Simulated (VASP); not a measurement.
# SrCl2 (Fm-3m) in VASP: notebook

SrCl2 is run at these levels: LDA, PBE; tasks: single point, relaxation of cell and atoms.

All numbers are computed with VASP 6.6.1; they aren't measurements. Logs are shortened: lines on timing, memory, paths and dates and some standing lists are left out, and cuts for length are marked.

### 1 The cell of the first run

Symmetry: Fm-3m, No. 225, cubic system. Conventional cell: a = 6.799 Å, b = 6.799 Å, c = 6.799 Å, α = 90.00°, β = 90.00°, γ = 90.00°. Sr (site symmetry m-3m) has 8 Cl at 2.94 Å within 3.9 Å. Cl (site symmetry -43m) has 4 Sr at 2.94 Å and 6 Cl at 3.40 Å within 3.9 Å.

### 2 Single point, LDA

INCAR

```
SYSTEM = SrCl2
ALGO = Normal ; EDIFF = 1E-6
ENCUT = 500 ; GGA_COMPAT = .FALSE.
ISIF = 2 ; ISMEAR = 0
LASPH = .TRUE. ; LCHARG = .FALSE.
LREAL = .FALSE. ; LWAVE = .FALSE.
NBANDS = 19 ; NELM = 120
PREC = Accurate ; SIGMA = 0.01
```

KPOINTS

```
k-points
0
G
  4 4 4
  0 0 0
```

POSCAR

```
SrCl2
1.0
    0.0000000000      3.3994153680      3.3994153680
    3.3994153680      0.0000000000      3.3994153680
    3.3994153680      3.3994153680      0.0000000000
Sr Cl
1 2
Direct
    0.0000000000      0.0000000000      0.0000000000
    0.2500000000      0.2500000000      0.2500000000
    0.7500000000      0.7500000000      0.7500000000
```

Potentials or basis: VASP PAW LDA potentials, release 64 (Sr_sv, Cl).

Command:

```console
cat potpaw_LDA.64/Sr_sv/POTCAR potpaw_LDA.64/Cl/POTCAR > POTCAR
mpirun -np 1 vasp_std > vasp.out
```

OUTCAR:

```text
SYSTEM = SrCl2
   EDIFF = 1E-6
   ENCUT = 500
   ISIF = 2
   ISMEAR = 0
   LASPH = .TRUE.
   LREAL = .FALSE.
   NELM = 120
   PREC = Accurate

 ion  position               nearest neighbor table
   1  0.000  0.000  0.000-   2 2.94   3 2.94   3 2.94   3 2.94   3 2.94   2 2.94   2 2.94   2 2.94

   2  0.250  0.250  0.250-   1 2.94   1 2.94   1 2.94   1 2.94
   3  0.750  0.750  0.750-   1 2.94   1 2.94   1 2.94   1 2.94

  LATTYP: Found a face centered cubic cell.
 ALAT       =     6.7988307360

  Lattice vectors:

 A1 = (   0.0000000000,   3.3994153680,   3.3994153680)
 A2 = (   3.3994153680,   0.0000000000,   3.3994153680)
 A3 = (   3.3994153680,   3.3994153680,   0.0000000000)

Analysis of symmetry for initial positions (statically):
=====================================================================
 Subroutine PRICEL returns:
 Original cell was already a primitive cell.

 Routine SETGRP: Setting up the symmetry group for a
 face centered cubic supercell.

 Subroutine GETGRP returns: Found 48 space group operations
 (whereof 48 operations were pure point group operations)
 out of a pool of 48 trial point group operations.

The static configuration has the point symmetry O_h .

Analysis of symmetry for dynamics (positions and initial velocities):
=====================================================================
 Subroutine PRICEL returns:
 Original cell was already a primitive cell.

 Routine SETGRP: Setting up the symmetry group for a
 face centered cubic supercell.

 Subroutine GETGRP returns: Found 48 space group operations
 (whereof 48 operations were pure point group operations)
 out of a pool of 48 trial point group operations.

The dynamic configuration has the point symmetry O_h .

 Subroutine INISYM returns: Found 48 space group operations
 (whereof 48 operations are pure point group operations),
 and found     1 'primitive' translations

----------------------------------------------------------------------------------------

                                     Primitive cell

  volume of cell :      78.5675

  direct lattice vectors                    reciprocal lattice vectors
     0.000000000  3.399415368  3.399415368    -0.147084115  0.147084115  0.147084115
     3.399415368  0.000000000  3.399415368     0.147084115 -0.147084115  0.147084115
     3.399415368  3.399415368  0.000000000     0.147084115  0.147084115 -0.147084115

  length of vectors
     4.807499318  4.807499318  4.807499318     0.254757160  0.254757160  0.254757160

  position of ions in fractional coordinates (direct lattice)
     0.000000000  0.000000000  0.000000000
     0.250000000  0.250000000  0.250000000
     0.750000000  0.750000000  0.750000000

  ion indices of the primitive-cell ions
   primitive index   ion index
                 1           1
                 2           2
                 3           3

----------------------------------------------------------------------------------------

 KPOINTS: k-points

Automatic generation of k-mesh.
 Grid dimensions read from file:
 generate k-points for:    4    4    4

 Generating k-lattice:

  Cartesian coordinates                     Fractional coordinates (reciprocal lattice)
    -0.036771029  0.036771029  0.036771029     0.250000000  0.000000000  0.000000000
     0.036771029 -0.036771029  0.036771029     0.000000000  0.250000000  0.000000000
     0.036771029  0.036771029 -0.036771029     0.000000000  0.000000000  0.250000000

  Length of vectors
     0.063689290  0.063689290  0.063689290

  Shift w.r.t. Gamma in fractional coordinates (k-lattice)
     0.000000000  0.000000000  0.000000000

 Subroutine IBZKPT returns following result:
 ===========================================

 Found      8 irreducible k-points:

 Following reciprocal coordinates:
            Coordinates               Weight
  0.000000  0.000000  0.000000      1.000000
  0.250000  0.000000  0.000000      8.000000
  0.500000  0.000000  0.000000      4.000000
  0.250000  0.250000  0.000000      6.000000
  0.500000  0.250000  0.000000     24.000000
 -0.250000  0.250000  0.000000     12.000000
  0.500000  0.500000  0.000000      3.000000
 -0.250000  0.500000  0.250000      6.000000
   k-points           NKPTS =      8   k-points in BZ     NKDIM =      8   number of bands    NBANDS=     19
   number of dos      NEDOS =    301   number of ions     NIONS =      3
   total plane-waves  NPLWV =  46656
   dimension x,y,z NGX =    36 NGY =   36 NGZ =   36
   dimension x,y,z NGXF=    72 NGYF=   72 NGZF=   72
   ions per type =               1   2
   NGX,Y,Z   is equivalent  to a cutoff of  12.45, 12.45, 12.45 a.u.
   NGXF,Y,Z  is equivalent  to a cutoff of  24.90, 24.90, 24.90 a.u.
 SYSTEM =  SrCl2
   PREC   = accura    normal or accurate (medium, high low for compatibility)
   ISTART =      0    job   : 0-new  1-cont  2-samecut
   ICHARG =      2    charge: 1-file 2-atom 10-const
   ISPIN  =      1    spin polarized calculation?
   LNONCOLLINEAR =      F non collinear calculations
   LSORBIT =      F    spin-orbit coupling
   LASPH  =      T    aspherical Exc in radial PAW
   ENCUT  =  500.0 eV  36.75 Ry    6.06 a.u.   8.77  8.77  8.77*2*pi/ulx,y,z
   NELM   =    120;   NELMIN=  2; NELMDL= -5     # of ELM steps
   EDIFF  = 0.1E-05   stopping-criterion for ELM
   LREAL  =      F    real-space projection
   EDIFFG = 0.1E-04   stopping-criterion for IOM
   NSW    =      0    number of steps for IOM
   IBRION =     -1    ionic relax: 0-MD 1-quasi-New 2-CG
   NFREE  =      0    steps in history (QN), initial steepest desc. (CG)
   ISIF   =      2    stress and relaxation
   ISYM   =      2    0-nonsym 1-usesym 2-fastsym
   POTIM  = 0.5000    time-step for ionic-motion
   TEBEG  =    0.0;   TEEND  =   0.0 temperature during run
   PSTRESS=    0.0 pullay stress
   NELECT =      24.0000    total number of electrons
   NUPDOWN=      -1.0000    fix difference up-down
   EMIN   =  10.00;   EMAX   =-10.00  energy-range for DOS
   EFERMI =   0.00;   METHOD = LEGACY
   ISMEAR =     0;   SIGMA  =   0.01  broadening in eV -4-tet -1-fermi 0-gaus
   EFERMI_NEDOS =   21; number of points for ismear=-14 and -15
   IALGO  =     38    algorithm
   IMIX   =      4    mixing-type and parameters
     AMIX     =   0.40;   BMIX     =  1.00
     AMIX_MAG =   1.60;   BMIX_MAG =  1.00
  volume/ion in A,a.u.               =      26.19       176.73
  Fermi-wavevector in a.u.,A,eV,Ry     =   1.102548  2.083514 16.539420  1.215613
  Thomas-Fermi vector in A             =   2.238993
   LORBIT       =      0    0 simple, 1 ext, 2 COOP (PROOUT), +10 PAW based schemes
   GGA     = CA    functional components
   LHFCALC =     F    Hartree Fock is set to
   AEXX    =    0.0000 exact exchange contribution
   IVDW    =     0    specifies the selected vdW correction
   LEPSILON=     F    determine dielectric tensor
   LRPA    =     F    only Hartree local field effects (RPA)
 non-spin polarized calculation
 Gauss-broadening in eV      SIGMA  =   0.01
  energy-cutoff  :      500.00
  volume of cell :       78.57
 maximum number of plane-waves:      2012
   NGX = 17   NGY = 17   NGZ = 17

 number of electron      23.9999997 magnetization

 Free energy of the ion-electron system (eV)
  ---------------------------------------------------
  ext. energy  EPLUGINS =         0.00000000
  ---------------------------------------------------
  free energy    TOTEN  =       -14.07728709 eV

  energy without entropy =      -14.07728709  energy(sigma->0) =      -14.07728709

 E-fermi :   0.6648     XC(G=0):  -9.1319

 val. band max:        0.5048417726   @ k =   0.5000   0.5000   0.0000
 cond. band min:       5.5986476702   @ k =   0.5000   0.5000   0.0000
 fundamental gap:      5.0938058975
 Fermi energy:         0.6648107570

 k-point     1 :       0.0000    0.0000    0.0000
  band No.  band energies     occupation
      1     -31.9631      2.00000
      2     -14.1035      2.00000
      3     -14.1035      2.00000
      4     -14.1035      2.00000
      5     -12.9903      2.00000
      6     -11.9330      2.00000
[... 11 lines left out ...]
     18       9.3377      0.00000
     19      10.1616      0.00000

 k-point     2 :       0.2500    0.0000    0.0000
  band No.  band energies     occupation
      1     -31.9603      2.00000
      2     -14.3930      2.00000
      3     -14.1145      2.00000
      4     -14.1145      2.00000
      5     -12.5820      2.00000
      6     -12.0385      2.00000
[... 11 lines left out ...]
     18       9.1997      0.00000
     19      10.2989      0.00000

 k-point     3 :       0.5000    0.0000    0.0000
  band No.  band energies     occupation
      1     -31.9575      2.00000
      2     -14.5737      2.00000
      3     -14.1254      2.00000
      4     -14.1254      2.00000
      5     -12.5048      2.00000
      6     -11.8988      2.00000
[... 11 lines left out ...]
     18       9.3227      0.00000
     19       9.4929      0.00000

 k-point     4 :       0.2500    0.2500    0.0000
  band No.  band energies     occupation
      1     -31.9593      2.00000
      2     -14.4552      2.00000
      3     -14.1300      2.00000
      4     -14.1300      2.00000
      5     -12.3875      2.00000
      6     -12.1348      2.00000
[... 11 lines left out ...]
     18       9.2027      0.00000
     19       9.5931      0.00000

 k-point     5 :       0.5000    0.2500    0.0000
  band No.  band energies     occupation
      1     -31.9565      2.00000
      2     -14.5437      2.00000
      3     -14.2613      2.00000
      4     -14.1409      2.00000
      5     -12.2469      2.00000
      6     -12.0167      2.00000
[... 11 lines left out ...]
     18       9.5604      0.00000
     19      10.2617      0.00000

 k-point     6 :      -0.2500    0.2500    0.0000
  band No.  band energies     occupation
      1     -31.9575      2.00000
      2     -14.4630      2.00000
      3     -14.2922      2.00000
      4     -14.1255      2.00000
      5     -12.2415      2.00000
      6     -12.1007      2.00000
[... 11 lines left out ...]
     18       9.2163      0.00000
     19      10.4629      0.00000

 k-point     7 :       0.5000    0.5000    0.0000
  band No.  band energies     occupation
      1     -31.9556      2.00000
      2     -14.6699      2.00000
      3     -14.1563      2.00000
      4     -14.1563      2.00000
      5     -12.3195      2.00000
      6     -11.8896      2.00000
[... 11 lines left out ...]
     18       9.1731      0.00000
     19      10.5070      0.00000

 k-point     8 :      -0.2500    0.5000    0.2500
  band No.  band energies     occupation
      1     -31.9556      2.00000
      2     -14.4407      2.00000
      3     -14.4407      2.00000
      4     -14.1570      2.00000
      5     -12.0762      2.00000
      6     -12.0762      2.00000
[... 11 lines left out ...]
     18      10.2235      0.00000
     19      11.1053      0.00000

------------------------ aborting loop because EDIFF is reached ----------------------------------------

  FORCE on cell =-STRESS in cart. coord.  units (eV):
  Direction    XX          YY          ZZ          XY          YZ          ZX
  --------------------------------------------------------------------------------------
  -------------------------------------------------------------------------------------
  Total        0.0910211      0.0910211      0.0910211     -0.0000000      0.0000000      0.0000000
  in kB        1.8561374      1.8561374      1.8561374     -0.0000000      0.0000000      0.0000000
  external PRESSURE =       1.8561374 kB  Pullay stress =       0.0000000 kB

 VOLUME and BASIS-vectors are now :
 -----------------------------------------------------------------------------
  energy-cutoff  :      500.00
  volume of cell :       78.57
      direct lattice vectors                 reciprocal lattice vectors
     0.000000000  3.399415368  3.399415368    -0.147084115  0.147084115  0.147084115
     3.399415368  0.000000000  3.399415368     0.147084115 -0.147084115  0.147084115
     3.399415368  3.399415368  0.000000000     0.147084115  0.147084115 -0.147084115

 POSITION                                       TOTAL-FORCE (eV/Angst)
 -----------------------------------------------------------------------------------
      0.00000      0.00000      0.00000         0.000000     -0.000000     -0.000000
      1.69971      1.69971      1.69971        -0.000000     -0.000000     -0.000000
      5.09912      5.09912      5.09912         0.000000      0.000000      0.000000
 -----------------------------------------------------------------------------------
    total drift:                                0.000000      0.000000      0.000000

  FREE ENERGIE OF THE ION-ELECTRON SYSTEM (eV)
  ---------------------------------------------------
  free  energy   TOTEN  =       -14.0772870929 eV

  energy  without entropy=      -14.0772870929  energy(sigma->0) =      -14.07728709
```

Wall time 5.4 s (1 thread of Intel Xeon 8481C, shared host); peak memory 0.17 GiB.

Results:

| Property | Result |
| --- | --- |
| Free energy | -14.0773 eV |
| Pressure | 0.2 GPa |
| Band gap on the k mesh | 5.09 eV |

### 3 Single point, PBE

This run uses another cell than the first one, of 29.06 Å³/atom.

INCAR

```
PREC     = Accurate       # precision mode
ENCUT    = 500            # plane-wave cutoff, eV
EDIFF    = 1E-6           # SCF threshold, eV
ISMEAR   = 0              # smearing method
SIGMA    = 0.01           # smearing width, eV
LREAL    = False          # projectors in reciprocal space
LASPH    = True           # aspherical terms in the spheres
NELM     = 120            # most SCF steps
ALGO     = Normal         # electronic algorithm
ISIF     = 2              # what is computed and relaxed
LWAVE    = False          # write WAVECAR
LCHARG   = True           # write CHGCAR
GGA      = PE             # functional
LELF     = True           # ELF
LVHAR    = True         
NBANDS   = 19             # bands
GGA_COMPAT= False
```

KPOINTS

```
regular mesh
0
Gamma
  4 4 4
```

POSCAR

```
SrCl2
1.0
    0.0000000000      3.5192169033      3.5192169033
    3.5192169033      0.0000000000      3.5192169033
    3.5192169033      3.5192169033      0.0000000000
Sr Cl
1 2
Direct
    0.0000000000      0.0000000000      0.0000000000
    0.2500000000      0.2500000000      0.2500000000
    0.7500000000      0.7500000000      0.7500000000
```

Potentials or basis: VASP PAW PBE potentials, release 64 (Sr_sv, Cl).

Command:

```console
cat potpaw_PBE.64/Sr_sv/POTCAR potpaw_PBE.64/Cl/POTCAR > POTCAR
mpirun -np 1 vasp_std > vasp.out
```

Wall time 34 s (1 thread of Intel Xeon 8481C, shared host); peak memory 0.2 GiB.

Results (log left out):

```
Free energy            : -12.7909 eV
Pressure               : 0.1 GPa
Band gap on the k mesh : 5.24 eV (least direct gap 5.51 eV)
```

Levels at points of the mesh, in eV from the valence-band top:
```
           k point  band 9  band 10  band 11  band 12  band 13  band 14  band 15  band 16
(0.00, 0.00, 0.00)   -2.04    -0.33    -0.33    -0.33     5.24     6.10     6.10     8.99
(0.50, 0.00, 0.00)   -1.45    -1.27    -1.01    -1.01     6.69     6.69     7.41     7.83
(0.50, 0.50, 0.00)   -1.82    -0.38    -0.38     0.00     5.51     6.97     7.53     7.92
```

A k mesh can miss the band edges. A hybrid or GW would open this gap; PBE tends to underestimate it.

(Part 1 of 2 ends here.)
